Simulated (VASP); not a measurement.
# SnO2 (P4_2/mnm) in VASP: single point with PBE+D3(BJ)

Aim: the single point of SnO2 with PBE+D3(BJ).

Program: VASP 6.6.1. These are calculated values, not measurements. Logs are shortened: lines on timing, memory, paths and dates and some standing lists are left out, and cuts for length are marked.

## Step 1: The cell of the first run

Symmetry: P4_2/mnm, No. 136, tetragonal system. The conventional cell has a = 4.737 Å, b = 4.737 Å, c = 3.186 Å, α = 90.00°, β = 90.00°, γ = 90.00°. Within 2.7 Å of Sn (site symmetry mmm) lie 6 O at 2.05 to 2.06 Å. Within 2.7 Å of O (site symmetry m2m) lie 3 Sn at 2.05 to 2.06 Å and 1 O at 2.60 Å.

## Step 2: Single point, PBE+D3(BJ)

File INCAR:

```
SYSTEM = SnO2
PREC     = Accurate       ! precision mode
ENCUT    = 600            ! plane-wave cutoff, eV
EDIFF    = 1E-6           ! SCF threshold, eV
ISMEAR   = 0              ! smearing method
SIGMA    = 0.1            ! smearing width, eV
LREAL    = .False.        ! projectors in reciprocal space
LASPH    = .True.         ! aspherical terms in the spheres
NELM     = 120            ! most SCF steps
ALGO     = Normal         ! electronic algorithm
ISIF     = 2              ! what is computed and relaxed
LWAVE    = .False.        ! write WAVECAR
LCHARG   = .True.         ! write CHGCAR
GGA      = PE             ! functional
IVDW     = 12             ! dispersion correction
LELF     = .True.         ! ELF
LVHAR    = .True.       
NBANDS   = 35             ! bands
GGA_COMPAT= .False.
```

File KPOINTS:

```
Automatic mesh
0
Gamma
  4 4 6
  0 0 0
```

File POSCAR:

```
SnO2
1.0
    4.7373500000      0.0000000000      0.0000000000
    0.0000000000      4.7373500000      0.0000000000
    0.0000000000      0.0000000000      3.1864000000
Sn O
2 4
Direct
    0.0000000000      0.0000000000      0.0000000000
    0.5000000000      0.5000000000      0.5000000000
    0.3056200000      0.3056200000      0.0000000000
    0.1943800000      0.8056200000      0.5000000000
    0.6943800000      0.6943800000      0.0000000000
    0.8056200000      0.1943800000      0.5000000000
```

Potentials or basis: VASP PAW PBE potentials, release 64 (Sn_d, O).

Command:

```bash
$ cat potpaw_PBE.64/Sn_d/POTCAR potpaw_PBE.64/O/POTCAR > POTCAR
$ mpirun -np 1 vasp_std > vasp.out
```

OUTCAR:

```text
SYSTEM = SnO2
   PREC = Accurate
   ENCUT = 600
   EDIFF = 1E-6
   ISMEAR = 0
   LREAL = .False.
   LASPH = .True.
   NELM = 120
   ISIF = 2
   GGA = PE
   IVDW = 12
 IVDW          = 12

 ion  position               nearest neighbor table
   1  0.000  0.000  0.000-   3 2.05   5 2.05   4 2.06   6 2.06   4 2.06   6 2.06   2 3.71   2 3.71
                             2 3.71   2 3.71   2 3.71   2 3.71   2 3.71   2 3.71
   2  0.500  0.500  0.500-   4 2.05   6 2.05   5 2.06   3 2.06   3 2.06   5 2.06   1 3.71   1 3.71
                             1 3.71   1 3.71   1 3.71   1 3.71   1 3.71   1 3.71
   3  0.306  0.306  0.000-   1 2.05   2 2.06   2 2.06
   4  0.194  0.806  0.500-   2 2.05   1 2.06   1 2.06
   5  0.694  0.694  0.000-   1 2.05   2 2.06   2 2.06
   6  0.806  0.194  0.500-   2 2.05   1 2.06   1 2.06

  LATTYP: Found a simple tetragonal cell.
 ALAT       =     4.7373500000
 C/A-ratio  =     0.6726123255

  Lattice vectors:

 A1 = (   4.7373500000,   0.0000000000,   0.0000000000)
 A2 = (   0.0000000000,   4.7373500000,   0.0000000000)
 A3 = (   0.0000000000,   0.0000000000,   3.1864000000)

Analysis of symmetry for initial positions (statically):
=====================================================================
 Subroutine PRICEL returns:
 Original cell was already a primitive cell.

 Routine SETGRP: Setting up the symmetry group for a
 simple tetragonal supercell.

 Subroutine GETGRP returns: Found 16 space group operations
 (whereof  8 operations were pure point group operations)
 out of a pool of 16 trial point group operations.

The static configuration has the point symmetry D_2h.
 The point group associated with its full space group is D_4h.

Analysis of symmetry for dynamics (positions and initial velocities):
=====================================================================
 Subroutine PRICEL returns:
 Original cell was already a primitive cell.

 Routine SETGRP: Setting up the symmetry group for a
 simple tetragonal supercell.

 Subroutine GETGRP returns: Found 16 space group operations
 (whereof  8 operations were pure point group operations)
 out of a pool of 16 trial point group operations.

The dynamic configuration has the point symmetry D_2h.
 The point group associated with its full space group is D_4h.

 Subroutine INISYM returns: Found 16 space group operations
 (whereof  8 operations are pure point group operations),
 and found     1 'primitive' translations

----------------------------------------------------------------------------------------

                                     Primitive cell

  volume of cell :      71.5107

  direct lattice vectors                    reciprocal lattice vectors
     4.737350000  0.000000000  0.000000000     0.211088478  0.000000000  0.000000000
     0.000000000  4.737350000  0.000000000     0.000000000  0.211088478  0.000000000
     0.000000000  0.000000000  3.186400000     0.000000000  0.000000000  0.313833794

  length of vectors
     4.737350000  4.737350000  3.186400000     0.211088478  0.211088478  0.313833794

  position of ions in fractional coordinates (direct lattice)
     0.000000000  0.000000000  0.000000000
     0.500000000  0.500000000  0.500000000
     0.305620000  0.305620000  0.000000000
     0.194380000  0.805620000  0.500000000
     0.694380000  0.694380000  0.000000000
     0.805620000  0.194380000  0.500000000

  ion indices of the primitive-cell ions
   primitive index   ion index
                 1           1
                 2           2
                 3           3
                 4           4
                 5           5
                 6           6

----------------------------------------------------------------------------------------

 KPOINTS: Automatic mesh

Automatic generation of k-mesh.
 Grid dimensions read from file:
 generate k-points for:    4    4    6

 Generating k-lattice:

  Cartesian coordinates                     Fractional coordinates (reciprocal lattice)
     0.052772119  0.000000000  0.000000000     0.250000000  0.000000000  0.000000000
     0.000000000  0.052772119  0.000000000     0.000000000  0.250000000  0.000000000
     0.000000000  0.000000000  0.052305632     0.000000000  0.000000000  0.166666667

  Length of vectors
     0.052772119  0.052772119  0.052305632

  Shift w.r.t. Gamma in fractional coordinates (k-lattice)
     0.000000000  0.000000000  0.000000000

 Subroutine IBZKPT returns following result:
 ===========================================

 Found     24 irreducible k-points:

 Following reciprocal coordinates:
            Coordinates               Weight
  0.000000  0.000000  0.000000      1.000000
  0.250000  0.000000  0.000000      4.000000
  0.500000  0.000000  0.000000      2.000000
  0.250000  0.250000  0.000000      4.000000
  0.500000  0.250000  0.000000      4.000000
  0.500000  0.500000  0.000000      1.000000
[... 16 lines left out ...]
  0.500000  0.250000  0.500000      4.000000
  0.500000  0.500000  0.500000      1.000000
   k-points           NKPTS =     24   k-points in BZ     NKDIM =     24   number of bands    NBANDS=     35
   number of dos      NEDOS =    301   number of ions     NIONS =      6
   total plane-waves  NPLWV =  44800
   dimension x,y,z NGX =    40 NGY =   40 NGZ =   28
   dimension x,y,z NGXF=    80 NGYF=   80 NGZF=   56
   ions per type =               2   4
   NGX,Y,Z   is equivalent  to a cutoff of  14.04, 14.04, 14.61 a.u.
   NGXF,Y,Z  is equivalent  to a cutoff of  28.07, 28.07, 29.22 a.u.
 SYSTEM =  SnO2
   PREC   = accura    normal or accurate (medium, high low for compatibility)
   ISTART =      0    job   : 0-new  1-cont  2-samecut
   ICHARG =      2    charge: 1-file 2-atom 10-const
   ISPIN  =      1    spin polarized calculation?
   LNONCOLLINEAR =      F non collinear calculations
   LSORBIT =      F    spin-orbit coupling
   LASPH  =      T    aspherical Exc in radial PAW
   ENCUT  =  600.0 eV  44.10 Ry    6.64 a.u.   9.46  9.46  6.36*2*pi/ulx,y,z
   NELM   =    120;   NELMIN=  2; NELMDL= -5     # of ELM steps
   EDIFF  = 0.1E-05   stopping-criterion for ELM
   LREAL  =      F    real-space projection
   EDIFFG = 0.1E-04   stopping-criterion for IOM
   NSW    =      0    number of steps for IOM
   IBRION =     -1    ionic relax: 0-MD 1-quasi-New 2-CG
   NFREE  =      0    steps in history (QN), initial steepest desc. (CG)
   ISIF   =      2    stress and relaxation
   ISYM   =      2    0-nonsym 1-usesym 2-fastsym
   POTIM  = 0.5000    time-step for ionic-motion
   TEBEG  =    0.0;   TEEND  =   0.0 temperature during run
   PSTRESS=    0.0 pullay stress
   NELECT =      52.0000    total number of electrons
   NUPDOWN=      -1.0000    fix difference up-down
   EMIN   =  10.00;   EMAX   =-10.00  energy-range for DOS
   EFERMI =   0.00;   METHOD = LEGACY
   ISMEAR =     0;   SIGMA  =   0.10  broadening in eV -4-tet -1-fermi 0-gaus
   EFERMI_NEDOS =   21; number of points for ismear=-14 and -15
   IALGO  =     38    algorithm
   IMIX   =      4    mixing-type and parameters
     AMIX     =   0.40;   BMIX     =  1.00
     AMIX_MAG =   1.60;   BMIX_MAG =  1.00
  volume/ion in A,a.u.               =      11.92        80.43
  Fermi-wavevector in a.u.,A,eV,Ry     =   1.472150  2.781961 29.486913  2.167227
  Thomas-Fermi vector in A             =   2.587200
   LORBIT       =      0    0 simple, 1 ext, 2 COOP (PROOUT), +10 PAW based schemes
   GGA     = PE    functional components
   LHFCALC =     F    Hartree Fock is set to
   AEXX    =    0.0000 exact exchange contribution
   IVDW    =    12    specifies the selected vdW correction
   LEPSILON=     F    determine dielectric tensor
   LRPA    =     F    only Hartree local field effects (RPA)
 non-spin polarized calculation
 Gauss-broadening in eV      SIGMA  =   0.10
  energy-cutoff  :      600.00
  volume of cell :       71.51
 maximum number of plane-waves:      2409
 NGX is ok and might be reduce to    40

 number of electron      52.0000000 magnetization

 Free energy of the ion-electron system (eV)
  ---------------------------------------------------
  ext. energy  EPLUGINS =         0.00000000
  ---------------------------------------------------
  free energy    TOTEN  =       -37.17383006 eV

  energy without entropy =      -37.17383006  energy(sigma->0) =      -37.17383006

 E-fermi :   6.5715     XC(G=0): -11.2619

 val. band max:        6.1519794034   @ k =   0.0000   0.0000   0.0000
 cond. band min:       7.3943889566   @ k =   0.0000   0.0000   0.0000
 fundamental gap:      1.2424095533
 Fermi energy:         6.5714513928

 k-point     1 :       0.0000    0.0000    0.0000
  band No.  band energies     occupation
      1     -14.9663      2.00000
      2     -14.1661      2.00000
      3     -13.9091      2.00000
      4     -13.8816      2.00000
      5     -13.8816      2.00000
      6     -13.8183      2.00000
[... 27 lines left out ...]
     34      18.3284      0.00000
     35      18.7735      0.00000

 k-point     2 :       0.2500    0.0000    0.0000
  band No.  band energies     occupation
      1     -14.8696      2.00000
      2     -14.2859      2.00000
      3     -13.9091      2.00000
      4     -13.8808      2.00000
      5     -13.8777      2.00000
      6     -13.8775      2.00000
[... 27 lines left out ...]
     34      18.3641      0.00000
     35      18.7654      0.00000

 k-point     3 :       0.5000    0.0000    0.0000
  band No.  band energies     occupation
      1     -14.6030      2.00000
      2     -14.6030      2.00000
      3     -13.9078      2.00000
      4     -13.9078      2.00000
      5     -13.8735      2.00000
      6     -13.8735      2.00000
[... 27 lines left out ...]
     34      18.6447      0.00000
     35      18.7575      0.00000

 k-point     4 :       0.2500    0.2500    0.0000
  band No.  band energies     occupation
      1     -14.8197      2.00000
      2     -14.4138      2.00000
      3     -13.9068      2.00000
      4     -13.8855      2.00000
      5     -13.8828      2.00000
      6     -13.8735      2.00000
[... 27 lines left out ...]
     34      18.2931      0.00000
     35      18.6327      0.00000

 k-point     5 :       0.5000    0.2500    0.0000
  band No.  band energies     occupation
      1     -14.6550      2.00000
      2     -14.6550      2.00000
      3     -13.8945      2.00000
      4     -13.8945      2.00000
      5     -13.8789      2.00000
      6     -13.8789      2.00000
[... 638 lines left out ...]
 k-point    22 :       0.2500    0.2500    0.5000
  band No.  band energies     occupation
      1     -14.8885      2.00000
      2     -14.6989      2.00000
      3     -14.2308      2.00000
      4     -13.8974      2.00000
      5     -13.7530      2.00000
      6     -13.7490      2.00000
[... 27 lines left out ...]
     34      18.2410      0.00000
     35      18.7430      0.00000

 k-point    23 :       0.5000    0.2500    0.5000
  band No.  band energies     occupation
      1     -14.8151      2.00000
      2     -14.8151      2.00000
      3     -14.0555      2.00000
      4     -14.0555      2.00000
      5     -13.7499      2.00000
      6     -13.7499      2.00000
[... 27 lines left out ...]
     34      17.7032      0.00000
     35      18.9986      0.00000

 k-point    24 :       0.5000    0.5000    0.5000
  band No.  band energies     occupation
      1     -14.7059      2.00000
      2     -14.7059      2.00000
      3     -14.2378      2.00000
      4     -14.2378      2.00000
      5     -13.7454      2.00000
      6     -13.7454      2.00000
[... 27 lines left out ...]
     34      17.3103      0.00000
     35      19.3050      0.00000

------------------------ aborting loop because EDIFF is reached ----------------------------------------

 Edisp (eV)   -1.34027

 E8    (eV) :    -0.5389

  FORCE on cell =-STRESS in cart. coord.  units (eV):
  Direction    XX          YY          ZZ          XY          YZ          ZX
  --------------------------------------------------------------------------------------
  -------------------------------------------------------------------------------------
  Total       3.25612     3.25612     4.44047     0.00000     0.00000     0.00000
  in kB      72.95239    72.95239    99.48734     0.00000     0.00000     0.00000
  external pressure =       81.80 kB  Pullay stress =        0.00 kB

 VOLUME and BASIS-vectors are now :
 -----------------------------------------------------------------------------
  energy-cutoff  :      600.00
  volume of cell :       71.51
      direct lattice vectors                 reciprocal lattice vectors
     4.737350000  0.000000000  0.000000000     0.211088478  0.000000000  0.000000000
     0.000000000  4.737350000  0.000000000     0.000000000  0.211088478  0.000000000
     0.000000000  0.000000000  3.186400000     0.000000000  0.000000000  0.313833794

 POSITION                                       TOTAL-FORCE (eV/Angst)
 -----------------------------------------------------------------------------------
      0.00000      0.00000      0.00000         0.000000      0.000000      0.000000
      2.36868      2.36868      1.59320         0.000000      0.000000      0.000000
      1.44783      1.44783      0.00000        -0.039592     -0.039592     -0.000000
      0.92085      3.81650      1.59320         0.039592     -0.039592     -0.000000
      3.28952      3.28952      0.00000         0.039592      0.039592      0.000000
      3.81650      0.92085      1.59320        -0.039592      0.039592      0.000000
 -----------------------------------------------------------------------------------
    total drift:                                0.000000     -0.000000     -0.000000

  FREE ENERGIE OF THE ION-ELECTRON SYSTEM (eV)
  ---------------------------------------------------
  free  energy   TOTEN  =       -38.5140994952 eV

  energy  without entropy=      -38.5140994952  energy(sigma->0) =      -38.51409950
```

It used 76 s of CPU time on 1 thread of Intel Xeon 8481C (shared host).

Results:

```
Free energy                : -38.5141 eV
Pressure                   : 8.2 GPa
Largest force              : 0.056 eV/Å
Band gap on the k mesh     : 1.24 eV
Dispersion energy per atom : -0.223 eV
```

Forces in eV/Å, atoms in the order of the input:
```
Sn   0.000  0.000  0.000
Sn   0.000  0.000  0.000
O   -0.040 -0.040  0.000
O    0.040 -0.040  0.000
O    0.040  0.040  0.000
O   -0.040  0.040  0.000
```

Levels at points of the mesh, in eV from the valence-band top:
```csv
k point,band 22,band 23,band 24,band 25,band 26,band 27,band 28,band 29,band 30,band 31
"(0.00, 0.00, 0.00)",-1.24,-1.24,-0.79,-0.79,0.00,1.24,6.20,6.33,6.33,10.44
"(0.50, 0.00, 0.00)",-1.99,-1.20,-1.20,-0.63,-0.63,4.44,4.44,7.11,7.11,11.02
"(0.50, 0.50, 0.00)",-2.00,-1.32,-1.32,-0.91,-0.91,4.87,4.87,7.54,7.54,11.05
"(0.00, 0.00, 0.50)",-2.65,-1.67,-1.67,-1.26,-1.26,6.19,6.19,9.76,9.76,10.70
"(0.50, 0.00, 0.50)",-1.74,-1.11,-1.11,-0.71,-0.71,6.47,6.47,8.06,8.06,11.05
"(0.50, 0.50, 0.50)",-2.39,-0.96,-0.96,-0.84,-0.84,4.84,4.84,8.93,8.93,11.05
```

Caveat: the cell stands under pressure; spin-orbit coupling is left out, which moves the levels of the heavy elements.
